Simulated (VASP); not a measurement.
# CdTe (F-43m) in VASP: single point with LDA

Aim: the single point of CdTe with LDA.

All numbers are computed with VASP 6.6.1; they aren't measurements. Logs are shortened: lines on timing, memory, paths and dates and some standing lists are left out, and cuts for length are marked.

### 1 The cell of the first run

Symmetry: F-43m, No. 216, cubic system. The conventional cell has a = 6.409 Å, b = 6.409 Å, c = 6.409 Å, α = 90.00°, β = 90.00°, γ = 90.00°. Cd (site symmetry -43m) has 4 Te at 2.78 Å within 3.7 Å. Te (site symmetry -43m) has 4 Cd at 2.78 Å within 3.7 Å.

### 2 Single point, LDA

INCAR

```
PREC = Accurate
ENCUT = 500
EDIFF = 1E-6
ISMEAR = 0
SIGMA = 0.01
LREAL = False
LASPH = True
NELM = 120
ALGO = Normal
ISIF = 2
LWAVE = False
LCHARG = False
GGA = CA
NBANDS = 16
GGA_COMPAT = False
```

KPOINTS

```
Automatic mesh
0
Gamma
  10 10 10
```

POSCAR

```
CdTe
1.0
    0.0000000000      3.2045940873      3.2045940873
    3.2045940873      0.0000000000      3.2045940873
    3.2045940873      3.2045940873      0.0000000000
Cd Te
1 1
Direct
    0.0000000000      0.0000000000      0.0000000000
    0.7500000000      0.7500000000      0.7500000000
```

Potentials or basis: VASP PAW LDA potentials, release 64 (Cd, Te).

Command:

```bash
$ cat potpaw_LDA.64/Cd/POTCAR potpaw_LDA.64/Te/POTCAR > POTCAR
$ mpirun -np 1 vasp_std > vasp.out
```

OUTCAR:

```text
PREC = Accurate
   ENCUT = 500
   EDIFF = 1E-6
   ISMEAR = 0
   LREAL = False
   LASPH = True
   NELM = 120
   ISIF = 2
   GGA = CA

 ion  position               nearest neighbor table
   1  0.000  0.000  0.000-   2 2.78   2 2.78   2 2.78   2 2.78
   2  0.750  0.750  0.750-   1 2.78   1 2.78   1 2.78   1 2.78

  LATTYP: Found a face centered cubic cell.
 ALAT       =     6.4091881746

  Lattice vectors:

 A1 = (   0.0000000000,   3.2045940873,   3.2045940873)
 A2 = (   3.2045940873,   0.0000000000,   3.2045940873)
 A3 = (   3.2045940873,   3.2045940873,   0.0000000000)

Analysis of symmetry for initial positions (statically):
=====================================================================
 Subroutine PRICEL returns:
 Original cell was already a primitive cell.

 Routine SETGRP: Setting up the symmetry group for a
 face centered cubic supercell.

 Subroutine GETGRP returns: Found 24 space group operations
 (whereof 24 operations were pure point group operations)
 out of a pool of 48 trial point group operations.

The static configuration has the point symmetry T_d .

Analysis of symmetry for dynamics (positions and initial velocities):
=====================================================================
 Subroutine PRICEL returns:
 Original cell was already a primitive cell.

 Routine SETGRP: Setting up the symmetry group for a
 face centered cubic supercell.

 Subroutine GETGRP returns: Found 24 space group operations
 (whereof 24 operations were pure point group operations)
 out of a pool of 48 trial point group operations.

The dynamic configuration has the point symmetry T_d .

 Subroutine INISYM returns: Found 24 space group operations
 (whereof 24 operations are pure point group operations),
 and found     1 'primitive' translations

----------------------------------------------------------------------------------------

                                     Primitive cell

  volume of cell :      65.8187

  direct lattice vectors                    reciprocal lattice vectors
     0.000000000  3.204594087  3.204594087    -0.156026001  0.156026001  0.156026001
     3.204594087  0.000000000  3.204594087     0.156026001 -0.156026001  0.156026001
     3.204594087  3.204594087  0.000000000     0.156026001  0.156026001 -0.156026001

  length of vectors
     4.531980420  4.531980420  4.531980420     0.270244961  0.270244961  0.270244961

  position of ions in fractional coordinates (direct lattice)
     0.000000000  0.000000000  0.000000000
     0.750000000  0.750000000  0.750000000

  ion indices of the primitive-cell ions
   primitive index   ion index
                 1           1
                 2           2

----------------------------------------------------------------------------------------

 KPOINTS: Automatic mesh

Automatic generation of k-mesh.
 Grid dimensions read from file:
 generate k-points for:   10   10   10

 Generating k-lattice:

  Cartesian coordinates                     Fractional coordinates (reciprocal lattice)
    -0.015602600  0.015602600  0.015602600     0.100000000  0.000000000  0.000000000
     0.015602600 -0.015602600  0.015602600     0.000000000  0.100000000  0.000000000
     0.015602600  0.015602600 -0.015602600     0.000000000  0.000000000  0.100000000

  Length of vectors
     0.027024496  0.027024496  0.027024496

  Shift w.r.t. Gamma in fractional coordinates (k-lattice)
     0.000000000  0.000000000  0.000000000

 Subroutine IBZKPT returns following result:
 ===========================================

 Found     47 irreducible k-points:

 Following reciprocal coordinates:
            Coordinates               Weight
  0.000000  0.000000  0.000000      1.000000
  0.100000  0.000000  0.000000      8.000000
  0.200000  0.000000  0.000000      8.000000
  0.300000  0.000000  0.000000      8.000000
  0.400000  0.000000  0.000000      8.000000
  0.500000  0.000000  0.000000      4.000000
[... 16 lines left out ...]
  0.300000  0.300000  0.000000      6.000000
  0.400000  0.300000  0.000000     24.000000
 [... further k-points ...]
   k-points           NKPTS =     47   k-points in BZ     NKDIM =     47   number of bands    NBANDS=     16
   number of dos      NEDOS =    301   number of ions     NIONS =      2
   total plane-waves  NPLWV =  46656
   dimension x,y,z NGX =    36 NGY =   36 NGZ =   36
   dimension x,y,z NGXF=    72 NGYF=   72 NGZF=   72
   ions per type =               1   1
   NGX,Y,Z   is equivalent  to a cutoff of  13.21, 13.21, 13.21 a.u.
   NGXF,Y,Z  is equivalent  to a cutoff of  26.41, 26.41, 26.41 a.u.
 SYSTEM =  unknown system
   PREC   = accura    normal or accurate (medium, high low for compatibility)
   ISTART =      0    job   : 0-new  1-cont  2-samecut
   ICHARG =      2    charge: 1-file 2-atom 10-const
   ISPIN  =      1    spin polarized calculation?
   LNONCOLLINEAR =      F non collinear calculations
   LSORBIT =      F    spin-orbit coupling
   LASPH  =      T    aspherical Exc in radial PAW
   ENCUT  =  500.0 eV  36.75 Ry    6.06 a.u.   8.26  8.26  8.26*2*pi/ulx,y,z
   NELM   =    120;   NELMIN=  2; NELMDL= -5     # of ELM steps
   EDIFF  = 0.1E-05   stopping-criterion for ELM
   LREAL  =      F    real-space projection
   EDIFFG = 0.1E-04   stopping-criterion for IOM
   NSW    =      0    number of steps for IOM
   IBRION =     -1    ionic relax: 0-MD 1-quasi-New 2-CG
   NFREE  =      0    steps in history (QN), initial steepest desc. (CG)
   ISIF   =      2    stress and relaxation
   ISYM   =      2    0-nonsym 1-usesym 2-fastsym
   POTIM  = 0.5000    time-step for ionic-motion
   TEBEG  =    0.0;   TEEND  =   0.0 temperature during run
   PSTRESS=    0.0 pullay stress
   NELECT =      18.0000    total number of electrons
   NUPDOWN=      -1.0000    fix difference up-down
   EMIN   =  10.00;   EMAX   =-10.00  energy-range for DOS
   EFERMI =   0.00;   METHOD = LEGACY
   ISMEAR =     0;   SIGMA  =   0.01  broadening in eV -4-tet -1-fermi 0-gaus
   EFERMI_NEDOS =   21; number of points for ismear=-14 and -15
   IALGO  =     38    algorithm
   IMIX   =      4    mixing-type and parameters
     AMIX     =   0.40;   BMIX     =  1.00
     AMIX_MAG =   1.60;   BMIX_MAG =  1.00
  volume/ion in A,a.u.               =      32.91       222.08
  Fermi-wavevector in a.u.,A,eV,Ry     =   1.062631  2.008082 15.363501  1.129185
  Thomas-Fermi vector in A             =   2.198089
   LORBIT       =      0    0 simple, 1 ext, 2 COOP (PROOUT), +10 PAW based schemes
   GGA     = CA    functional components
   LHFCALC =     F    Hartree Fock is set to
   AEXX    =    0.0000 exact exchange contribution
   IVDW    =     0    specifies the selected vdW correction
   LEPSILON=     F    determine dielectric tensor
   LRPA    =     F    only Hartree local field effects (RPA)
 non-spin polarized calculation
 Gauss-broadening in eV      SIGMA  =   0.01
  energy-cutoff  :      500.00
  volume of cell :       65.82
 maximum number of plane-waves:      1695
 NGX is ok and might be reduce to    36

 number of electron      17.9999996 magnetization

 Free energy of the ion-electron system (eV)
  ---------------------------------------------------
  ext. energy  EPLUGINS =         0.00000000
  ---------------------------------------------------
  free energy    TOTEN  =        -6.05186199 eV

  energy without entropy =       -6.05186199  energy(sigma->0) =       -6.05186199

 E-fermi :   2.5774     XC(G=0):  -9.0917

 val. band max:        2.4689014055   @ k =   0.0000   0.0000   0.0000
 cond. band min:       3.1239833641   @ k =   0.0000   0.0000   0.0000
 fundamental gap:      0.6550819586
 Fermi energy:         2.5774323653

 k-point     1 :       0.0000    0.0000    0.0000
  band No.  band energies     occupation
      1      -8.9690      2.00000
      2      -5.9434      2.00000
      3      -5.9434      2.00000
      4      -5.9434      2.00000
      5      -5.6535      2.00000
      6      -5.6535      2.00000
[... 8 lines left out ...]
     15      11.8635      0.00000
     16      11.8635      0.00000

 k-point     2 :       0.1000    0.0000    0.0000
  band No.  band energies     occupation
      1      -8.9274      2.00000
      2      -5.9353      2.00000
      3      -5.9353      2.00000
      4      -5.9145      2.00000
      5      -5.6543      2.00000
      6      -5.6543      2.00000
[... 8 lines left out ...]
     15      11.2199      0.00000
     16      11.2199      0.00000

 k-point     3 :       0.2000    0.0000    0.0000
  band No.  band energies     occupation
      1      -8.8177      2.00000
      2      -5.9151      2.00000
      3      -5.9151      2.00000
      4      -5.8181      2.00000
      5      -5.6551      2.00000
      6      -5.6551      2.00000
[... 8 lines left out ...]
     15      10.8215      0.00000
     16      10.8215      0.00000

 k-point     4 :       0.3000    0.0000    0.0000
  band No.  band energies     occupation
      1      -8.6818      2.00000
      2      -5.8930      2.00000
      3      -5.8930      2.00000
      4      -5.6526      2.00000
      5      -5.6526      2.00000
      6      -5.6383      2.00000
[... 8 lines left out ...]
     15      11.0785      0.00000
     16      11.0785      0.00000

 k-point     5 :       0.4000    0.0000    0.0000
  band No.  band energies     occupation
      1      -8.5730      2.00000
      2      -5.8781      2.00000
      3      -5.8781      2.00000
      4      -5.6470      2.00000
      5      -5.6470      2.00000
      6      -5.4065      2.00000
[... 8 lines left out ...]
     15      11.9405      0.00000
     16      11.9405      0.00000

 k-point     6 :       0.5000    0.0000    0.0000
  band No.  band energies     occupation
      1      -8.5320      2.00000
      2      -5.8732      2.00000
      3      -5.8732      2.00000
      4      -5.6439      2.00000
      5      -5.6439      2.00000
      6      -5.2812      2.00000
[... 8 lines left out ...]
     15      12.7649      0.00000
     16      12.7649      0.00000

 k-point     7 :       0.1000    0.1000    0.0000
  band No.  band energies     occupation
      1      -8.9135      2.00000
      2      -5.9277      2.00000
      3      -5.9277      2.00000
      4      -5.9148      2.00000
      5      -5.6587      2.00000
      6      -5.6503      2.00000
[... 8 lines left out ...]
     15      10.6519      0.00000
     16      11.9496      0.00000

 k-point     8 :       0.2000    0.1000    0.0000
  band No.  band energies     occupation
      1      -8.8267      2.00000
      2      -5.9135      2.00000
      3      -5.9072      2.00000
      4      -5.8448      2.00000
      5      -5.6615      2.00000
      6      -5.6477      2.00000
[... 8 lines left out ...]
     15      11.3339      0.00000
     16      11.6153      0.00000

 k-point     9 :       0.3000    0.1000    0.0000
  band No.  band energies     occupation
      1      -8.6997      2.00000
      2      -5.8943      2.00000
      3      -5.8838      2.00000
      4      -5.7118      2.00000
      5      -5.6448      2.00000
      6      -5.6403      2.00000
[... 8 lines left out ...]
     15      11.3098      0.00000
     16      11.6676      0.00000
[... 172 lines left out ...]
 k-point    19 :       0.5000    0.2000    0.0000
  band No.  band energies     occupation
      1      -8.4869      2.00000
      2      -5.8511      2.00000
      3      -5.8327      2.00000
      4      -5.6843      2.00000
      5      -5.6392      2.00000
      6      -5.2461      2.00000
[... 8 lines left out ...]
     15      12.7222      0.00000
     16      12.9058      0.00000

 k-point    20 :      -0.4000    0.2000    0.0000
  band No.  band energies     occupation
      1      -8.4788      2.00000
      2      -5.8509      2.00000
      3      -5.8385      2.00000
      4      -5.6671      2.00000
      5      -5.6499      2.00000
      6      -5.2048      2.00000
[... 8 lines left out ...]
     15      11.6586      0.00000
     16      12.5682      0.00000

 k-point    21 :      -0.3000    0.2000    0.0000
  band No.  band energies     occupation
      1      -8.5350      2.00000
      2      -5.8563      2.00000
      3      -5.8560      2.00000
      4      -5.6614      2.00000
      5      -5.6614      2.00000
      6      -5.3653      2.00000
[... 8 lines left out ...]
     15      11.8064      0.00000
     16      13.0053      0.00000

 k-point    22 :      -0.2000    0.2000    0.0000
  band No.  band energies     occupation
      1      -8.6363      2.00000
      2      -5.8819      2.00000
      3      -5.8696      2.00000
      4      -5.6741      2.00000
      5      -5.6659      2.00000
      6      -5.5629      2.00000
[... 8 lines left out ...]
     15      11.9754      0.00000
     16      12.6615      0.00000

 k-point    23 :       0.3000    0.3000    0.0000
  band No.  band energies     occupation
      1      -8.5899      2.00000
      2      -5.8287      2.00000
      3      -5.8287      2.00000
      4      -5.7629      2.00000
      5      -5.6316      2.00000
      6      -5.5454      2.00000
[... 8 lines left out ...]
     15      12.6020      0.00000
     16      13.9234      0.00000

 k-point    24 :       0.4000    0.3000    0.0000
  band No.  band energies     occupation
      1      -8.5061      2.00000
      2      -5.8172      2.00000
      3      -5.8058      2.00000
      4      -5.7459      2.00000
      5      -5.6286      2.00000
      6      -5.3919      2.00000
[... 8 lines left out ...]
     15      13.0078      0.00000
     16      14.1233      0.00000

 [... further k-points ...]

------------------------ aborting loop because EDIFF is reached ----------------------------------------

  FORCE on cell =-STRESS in cart. coord.  units (eV):
  Direction    XX          YY          ZZ          XY          YZ          ZX
  --------------------------------------------------------------------------------------
  -------------------------------------------------------------------------------------
  Total        0.1051324      0.1051324      0.1051324     -0.0000000      0.0000000     -0.0000000
  in kB        2.5591643      2.5591643      2.5591643     -0.0000000      0.0000000     -0.0000000
  external PRESSURE =       2.5591643 kB  Pullay stress =       0.0000000 kB

 VOLUME and BASIS-vectors are now :
 -----------------------------------------------------------------------------
  energy-cutoff  :      500.00
  volume of cell :       65.82
      direct lattice vectors                 reciprocal lattice vectors
     0.000000000  3.204594087  3.204594087    -0.156026001  0.156026001  0.156026001
     3.204594087  0.000000000  3.204594087     0.156026001 -0.156026001  0.156026001
     3.204594087  3.204594087  0.000000000     0.156026001  0.156026001 -0.156026001

 POSITION                                       TOTAL-FORCE (eV/Angst)
 -----------------------------------------------------------------------------------
      0.00000      0.00000      0.00000         0.000000      0.000000      0.000000
      4.80689      4.80689      4.80689        -0.000000     -0.000000     -0.000000
 -----------------------------------------------------------------------------------
    total drift:                               -0.000000     -0.000000     -0.000000

  FREE ENERGIE OF THE ION-ELECTRON SYSTEM (eV)
  ---------------------------------------------------
  free  energy   TOTEN  =        -6.0518619893 eV

  energy  without entropy=       -6.0518619893  energy(sigma->0) =       -6.05186199
```

Wall time 44 s (1 thread of Intel Xeon 8481C, shared host); peak memory 0.2 GiB.

What came out:

- Free energy: -6.0519 eV
- Pressure: 0.3 GPa
- Band gap on the k mesh: 0.66 eV

Caveat: semilocal functionals underestimate gaps, and a narrow one can read as zero; spin-orbit coupling is left out, which moves the levels of the heavy elements.
